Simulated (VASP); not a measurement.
# KF (F-43m) in VASP: notebook

The runs below take KF through single point, with r2SCAN, PBE.

All numbers are computed with VASP 6.6.1; they aren't measurements. Logs are shortened: lines on timing, memory, paths and dates and some standing lists are left out, and cuts for length are marked.

## 1. The cell of the first run

Symmetry: F-43m, No. 216, cubic system. The conventional cell has a = 5.871 Å, b = 5.871 Å, c = 5.871 Å, α = 90.00°, β = 90.00°, γ = 90.00°. Within 3.4 Å of K (site symmetry -43m) lie 4 F at 2.54 Å. Within 3.4 Å of F (site symmetry -43m) lie 4 K at 2.54 Å.

## 2. Single point, r2SCAN

Contents of POSCAR:

```
KF
1.0
    0.0000000000      2.9354014298      2.9354014298
    2.9354014298      0.0000000000      2.9354014298
    2.9354014298      2.9354014298      0.0000000000
K F
1 1
Direct
    0.0000000000      0.0000000000      0.0000000000
    0.2500000000      0.2500000000      0.2500000000
```

Contents of INCAR.step1:

```
PREC = Accurate
ENCUT = 660
ISMEAR = 0
SIGMA = 0.01
LREAL = F
LASPH = T
NELM = 120
NBANDS = 15
GGA = PE
ALGO = Normal
EDIFF = 1E-5
LWAVE = T
LCHARG = F
GGA_COMPAT = F
```

Contents of INCAR.step2:

```
PREC = Accurate
ENCUT = 660
EDIFF = 1E-6
ISMEAR = 0
SIGMA = 0.01
LREAL = F
LASPH = T
NELM = 120
ALGO = Normal
ISIF = 2
LWAVE = F
LCHARG = F
METAGGA = R2SCAN
LMIXTAU = T
NBANDS = 15
ISTART = 1
GGA_COMPAT = F
```

Contents of KPOINTS:

```
regular mesh
0
Gamma
  4 4 4
```

Potentials or basis: VASP PAW PBE potentials, release 64 (K_sv, F).

On the command line:

```console
cat potpaw_PBE.64/K_sv/POTCAR potpaw_PBE.64/F/POTCAR > POTCAR
cp INCAR.step1 INCAR
mpirun -np 1 vasp_std > vasp.out
cp INCAR.step2 INCAR
mpirun -np 1 vasp_std > vasp.out
```

OUTCAR:

```text
PREC = Accurate
   ENCUT = 660
   EDIFF = 1E-6
   ISMEAR = 0
   LREAL = F
   LASPH = T
   NELM = 120
   ISIF = 2
   METAGGA = R2SCAN
   ISTART = 1

 ion  position               nearest neighbor table
   1  0.000  0.000  0.000-   2 2.54   2 2.54   2 2.54   2 2.54
   2  0.250  0.250  0.250-   1 2.54   1 2.54   1 2.54   1 2.54

  LATTYP: Found a face centered cubic cell.
 ALAT       =     5.8708028596

  Lattice vectors:

 A1 = (   0.0000000000,   2.9354014298,   2.9354014298)
 A2 = (   2.9354014298,   0.0000000000,   2.9354014298)
 A3 = (   2.9354014298,   2.9354014298,   0.0000000000)

Analysis of symmetry for initial positions (statically):
=====================================================================
 Subroutine PRICEL returns:
 Original cell was already a primitive cell.

 Routine SETGRP: Setting up the symmetry group for a
 face centered cubic supercell.

 Subroutine GETGRP returns: Found 24 space group operations
 (whereof 24 operations were pure point group operations)
 out of a pool of 48 trial point group operations.

The static configuration has the point symmetry T_d .

Analysis of symmetry for dynamics (positions and initial velocities):
=====================================================================
 Subroutine PRICEL returns:
 Original cell was already a primitive cell.

 Routine SETGRP: Setting up the symmetry group for a
 face centered cubic supercell.

 Subroutine GETGRP returns: Found 24 space group operations
 (whereof 24 operations were pure point group operations)
 out of a pool of 48 trial point group operations.

The dynamic configuration has the point symmetry T_d .

 Subroutine INISYM returns: Found 24 space group operations
 (whereof 24 operations are pure point group operations),
 and found     1 'primitive' translations

----------------------------------------------------------------------------------------

                                     Primitive cell

  volume of cell :      50.5863

  direct lattice vectors                    reciprocal lattice vectors
     0.000000000  2.935401430  2.935401430    -0.170334454  0.170334454  0.170334454
     2.935401430  0.000000000  2.935401430     0.170334454 -0.170334454  0.170334454
     2.935401430  2.935401430  0.000000000     0.170334454  0.170334454 -0.170334454

  length of vectors
     4.151284513  4.151284513  4.151284513     0.295027929  0.295027929  0.295027929

  position of ions in fractional coordinates (direct lattice)
     0.000000000  0.000000000  0.000000000
     0.250000000  0.250000000  0.250000000

  ion indices of the primitive-cell ions
   primitive index   ion index
                 1           1
                 2           2

----------------------------------------------------------------------------------------

 KPOINTS: regular mesh

Automatic generation of k-mesh.
 Grid dimensions read from file:
 generate k-points for:    4    4    4

 Generating k-lattice:

  Cartesian coordinates                     Fractional coordinates (reciprocal lattice)
    -0.042583614  0.042583614  0.042583614     0.250000000  0.000000000  0.000000000
     0.042583614 -0.042583614  0.042583614     0.000000000  0.250000000  0.000000000
     0.042583614  0.042583614 -0.042583614     0.000000000  0.000000000  0.250000000

  Length of vectors
     0.073756982  0.073756982  0.073756982

  Shift w.r.t. Gamma in fractional coordinates (k-lattice)
     0.000000000  0.000000000  0.000000000

 Subroutine IBZKPT returns following result:
 ===========================================

 Found      8 irreducible k-points:

 Following reciprocal coordinates:
            Coordinates               Weight
  0.000000  0.000000  0.000000      1.000000
  0.250000  0.000000  0.000000      8.000000
  0.500000  0.000000  0.000000      4.000000
  0.250000  0.250000  0.000000      6.000000
  0.500000  0.250000  0.000000     24.000000
 -0.250000  0.250000  0.000000     12.000000
  0.500000  0.500000  0.000000      3.000000
 -0.250000  0.500000  0.250000      6.000000
   k-points           NKPTS =      8   k-points in BZ     NKDIM =      8   number of bands    NBANDS=     15
   number of dos      NEDOS =    301   number of ions     NIONS =      2
   total plane-waves  NPLWV =  46656
   dimension x,y,z NGX =    36 NGY =   36 NGZ =   36
   dimension x,y,z NGXF=    72 NGYF=   72 NGZF=   72
   ions per type =               1   1
   NGX,Y,Z   is equivalent  to a cutoff of  14.42, 14.42, 14.42 a.u.
   NGXF,Y,Z  is equivalent  to a cutoff of  28.83, 28.83, 28.83 a.u.
 SYSTEM =  unknown system
   PREC   = accura    normal or accurate (medium, high low for compatibility)
   ISTART =      1    job   : 0-new  1-cont  2-samecut
   ICHARG =      0    charge: 1-file 2-atom 10-const
   ISPIN  =      1    spin polarized calculation?
   LNONCOLLINEAR =      F non collinear calculations
   LSORBIT =      F    spin-orbit coupling
   LASPH  =      T    aspherical Exc in radial PAW
   ENCUT  =  660.0 eV  48.51 Ry    6.96 a.u.   8.70  8.70  8.70*2*pi/ulx,y,z
   NELM   =    120;   NELMIN=  2; NELMDL=  0     # of ELM steps
   EDIFF  = 0.1E-05   stopping-criterion for ELM
   LREAL  =      F    real-space projection
   EDIFFG = 0.1E-04   stopping-criterion for IOM
   NSW    =      0    number of steps for IOM
   IBRION =     -1    ionic relax: 0-MD 1-quasi-New 2-CG
   NFREE  =      0    steps in history (QN), initial steepest desc. (CG)
   ISIF   =      2    stress and relaxation
   ISYM   =      2    0-nonsym 1-usesym 2-fastsym
   POTIM  = 0.5000    time-step for ionic-motion
   TEBEG  =    0.0;   TEEND  =   0.0 temperature during run
   PSTRESS=    0.0 pullay stress
   NELECT =      16.0000    total number of electrons
   NUPDOWN=      -1.0000    fix difference up-down
   EMIN   =  10.00;   EMAX   =-10.00  energy-range for DOS
   EFERMI =   0.00;   METHOD = LEGACY
   ISMEAR =     0;   SIGMA  =   0.01  broadening in eV -4-tet -1-fermi 0-gaus
   EFERMI_NEDOS =   21; number of points for ismear=-14 and -15
   IALGO  =     38    algorithm
   IMIX   =      4    mixing-type and parameters
     AMIX     =   0.40;   BMIX     =  1.00
     AMIX_MAG =   1.60;   BMIX_MAG =  1.00
  volume/ion in A,a.u.               =      25.29       170.69
  Fermi-wavevector in a.u.,A,eV,Ry     =   1.115417  2.107833 16.927763  1.244155
  Thomas-Fermi vector in A             =   2.252022
   LORBIT       =      0    0 simple, 1 ext, 2 COOP (PROOUT), +10 PAW based schemes
   METAGGA = R2SCAN    functional components
   LHFCALC =     F    Hartree Fock is set to
   AEXX    =    0.0000 exact exchange contribution
   IVDW    =     0    specifies the selected vdW correction
   LEPSILON=     F    determine dielectric tensor
   LRPA    =     F    only Hartree local field effects (RPA)
 non-spin polarized calculation
 Gauss-broadening in eV      SIGMA  =   0.01
  energy-cutoff  :      660.00
  volume of cell :       50.59
 maximum number of plane-waves:      1964
 NGX is ok and might be reduce to    36
   NGX = 17   NGY = 17   NGZ = 17

 number of electron      16.0000005 magnetization

 Free energy of the ion-electron system (eV)
  ---------------------------------------------------
  ext. energy  EPLUGINS =         0.00000000
  ---------------------------------------------------
  free energy    TOTEN  =       -14.71026865 eV

  energy without entropy =      -14.71026865  energy(sigma->0) =      -14.71026865

 E-fermi :  -4.0291     XC(G=0):  -7.3378

 val. band max:       -4.1338056346   @ k =  -0.2500   0.5000   0.2500
 cond. band min:       1.6136337460   @ k =   0.0000   0.0000   0.0000
 fundamental gap:      5.7474393806
 Fermi energy:        -4.0290563275

 k-point     1 :       0.0000    0.0000    0.0000
  band No.  band energies     occupation
      1     -31.3493      2.00000
      2     -23.8046      2.00000
      3     -13.9842      2.00000
      4     -13.9842      2.00000
      5     -13.9842      2.00000
      6      -4.3393      2.00000
      7      -4.3393      2.00000
      8      -4.3393      2.00000
      9       1.6136      0.00000
     10       8.5135      0.00000
     11       8.5135      0.00000
     12       8.6346      0.00000
     13       8.6346      0.00000
     14       8.6346      0.00000
     15      13.6408      0.00000

 k-point     2 :       0.2500    0.0000    0.0000
  band No.  band energies     occupation
      1     -31.3284      2.00000
      2     -23.8442      2.00000
      3     -14.0386      2.00000
      4     -14.0081      2.00000
      5     -14.0081      2.00000
      6      -4.3965      2.00000
      7      -4.2934      2.00000
      8      -4.2934      2.00000
      9       2.7212      0.00000
     10       7.5352      0.00000
     11       7.8169      0.00000
     12       7.8169      0.00000
     13       9.3413      0.00000
     14       9.3413      0.00000
     15      11.2223      0.00000

 k-point     3 :       0.5000    0.0000    0.0000
  band No.  band energies     occupation
      1     -31.3073      2.00000
      2     -23.8837      2.00000
      3     -14.0964      2.00000
      4     -14.0317      2.00000
      5     -14.0317      2.00000
      6      -4.3898      2.00000
      7      -4.2499      2.00000
      8      -4.2499      2.00000
      9       4.4267      0.00000
     10       5.7392      0.00000
     11       7.5651      0.00000
     12       7.5651      0.00000
     13       9.7874      0.00000
     14       9.7874      0.00000
     15      11.0638      0.00000

 k-point     4 :       0.2500    0.2500    0.0000
  band No.  band energies     occupation
      1     -31.3214      2.00000
      2     -23.8573      2.00000
      3     -14.0455      2.00000
      4     -14.0455      2.00000
      5     -13.9953      2.00000
      6      -4.4878      2.00000
      7      -4.2401      2.00000
      8      -4.2401      2.00000
      9       3.0581      0.00000
     10       6.2298      0.00000
     11       8.5141      0.00000
     12       9.0326      0.00000
     13       9.0897      0.00000
     14       9.0897      0.00000
     15      12.9930      0.00000

 k-point     5 :       0.5000    0.2500    0.0000
  band No.  band energies     occupation
      1     -31.3004      2.00000
      2     -23.8964      2.00000
      3     -14.1488      2.00000
      4     -14.0691      2.00000
      5     -13.9715      2.00000
      6      -4.4460      2.00000
      7      -4.2234      2.00000
      8      -4.1928      2.00000
      9       4.3752      0.00000
     10       5.4812      0.00000
     11       8.0169      0.00000
     12       8.2639      0.00000
     13       9.9535      0.00000
     14       9.9547      0.00000
     15      10.9201      0.00000

 k-point     6 :      -0.2500    0.2500    0.0000
  band No.  band energies     occupation
      1     -31.3074      2.00000
      2     -23.8834      2.00000
      3     -14.1456      2.00000
      4     -14.0320      2.00000
      5     -13.9793      2.00000
      6      -4.3766      2.00000
      7      -4.2734      2.00000
      8      -4.2448      2.00000
      9       3.9274      0.00000
     10       6.2894      0.00000
     11       7.5612      0.00000
     12       7.7283      0.00000
     13       9.6181      0.00000
     14      10.1659      0.00000
     15      11.2697      0.00000

 k-point     7 :       0.5000    0.5000    0.0000
  band No.  band energies     occupation
      1     -31.2934      2.00000
      2     -23.9095      2.00000
      3     -14.1060      2.00000
      4     -14.1060      2.00000
      5     -14.0067      2.00000
      6      -4.5671      2.00000
      7      -4.1362      2.00000
      8      -4.1362      2.00000
      9       4.6956      0.00000
     10       4.8099      0.00000
     11       9.1531      0.00000
     12       9.6802      0.00000
     13       9.7621      0.00000
     14       9.7621      0.00000
     15      11.2883      0.00000

 k-point     8 :      -0.2500    0.5000    0.2500
  band No.  band energies     occupation
      1     -31.2934      2.00000
      2     -23.9092      2.00000
      3     -14.1710      2.00000
      4     -14.1101      2.00000
      5     -13.9415      2.00000
      6      -4.3840      2.00000
      7      -4.3011      2.00000
      8      -4.1338      2.00000
      9       4.7237      0.00000
     10       5.0832      0.00000
     11       8.1775      0.00000
     12       8.8851      0.00000
     13       9.9927      0.00000
     14      10.3362      0.00000
     15      10.7487      0.00000

------------------------ aborting loop because EDIFF is reached ----------------------------------------

  FORCE on cell =-STRESS in cart. coord.  units (eV):
  Direction    XX          YY          ZZ          XY          YZ          ZX
  --------------------------------------------------------------------------------------
  -------------------------------------------------------------------------------------
  Total       -0.0041409     -0.0041409     -0.0041409     -0.0000000      0.0000000     -0.0000000
  in kB       -0.1311503     -0.1311503     -0.1311503     -0.0000000      0.0000000     -0.0000000
  external PRESSURE =      -0.1311503 kB  Pullay stress =       0.0000000 kB

 VOLUME and BASIS-vectors are now :
 -----------------------------------------------------------------------------
  energy-cutoff  :      660.00
  volume of cell :       50.59
      direct lattice vectors                 reciprocal lattice vectors
     0.000000000  2.935401430  2.935401430    -0.170334454  0.170334454  0.170334454
     2.935401430  0.000000000  2.935401430     0.170334454 -0.170334454  0.170334454
     2.935401430  2.935401430  0.000000000     0.170334454  0.170334454 -0.170334454

 POSITION                                       TOTAL-FORCE (eV/Angst)
 -----------------------------------------------------------------------------------
      0.00000      0.00000      0.00000         0.000000      0.000000      0.000000
      1.46770      1.46770      1.46770        -0.000000     -0.000000     -0.000000
 -----------------------------------------------------------------------------------
    total drift:                               -0.000000     -0.000000      0.000000

  FREE ENERGIE OF THE ION-ELECTRON SYSTEM (eV)
  ---------------------------------------------------
  free  energy   TOTEN  =       -14.7102686540 eV

  energy  without entropy=      -14.7102686540  energy(sigma->0) =      -14.71026865
```

Wall time 69 s (1 thread of Intel Xeon 8259CL, shared host); peak memory 0.21 GiB.

Results:

```yaml
Free_energy: -14.7103 eV
Pressure: 0.0 GPa
Band_gap_on_the_k_mesh: 5.75 eV, indirect (least direct gap 5.95 eV)
```

Caveat: the k points lie up to 0.46 Å⁻¹ apart; the PAW data sets were made with another functional, which shifts forces and pressure a little.

## 3. Single point, PBE

Contents of INCAR:

```
SYSTEM = KF
  PREC = Accurate
  ENCUT = 600
  EDIFF = 1E-6
  ISMEAR = 0
  SIGMA = 0.01
  LREAL = .False.
  LASPH = .True.
  NELM = 120
  ALGO = Normal
  ISIF = 2
  LWAVE = .False.
  LCHARG = .False.
  GGA = PE
  NBANDS = 15
  GGA_COMPAT = .False.
```

Contents of KPOINTS:

```
Automatic mesh
0
Gamma
  8 8 8
  0 0 0
```

POSCAR is that of step 2.

Potentials or basis: VASP PAW PBE potentials, release 64 (K_sv, F).

On the command line:

```console
cat potpaw_PBE.64/K_sv/POTCAR potpaw_PBE.64/F/POTCAR > POTCAR
mpirun -np 1 vasp_std > vasp.out
```

It took 51 s on 1 thread of Intel Xeon 8259CL, shared host; peak memory 0.21 GiB.

The run converged. Its results:

```yaml
Free_energy: -8.1231 eV
Pressure: 0.9 GPa
Band_gap_on_the_k_mesh: 5.16 eV, indirect (least direct gap 5.37 eV)
```

Levels at points of the mesh, in eV from the valence-band top:
```csv
k point,band 6,band 7,band 8,band 9,band 10,band 11
"(0.00, 0.00, 0.00)",-0.21,-0.21,-0.21,5.16,11.76,11.76
"(0.50, 0.00, 0.00)",-0.27,-0.12,-0.12,8.01,9.21,10.90
"(0.50, 0.50, 0.00)",-0.45,0.00,0.00,8.26,8.38,12.31
```

A k mesh can miss the band edges. Expect the measured gap to be larger: semilocal functionals such as PBE lack the derivative discontinuity.
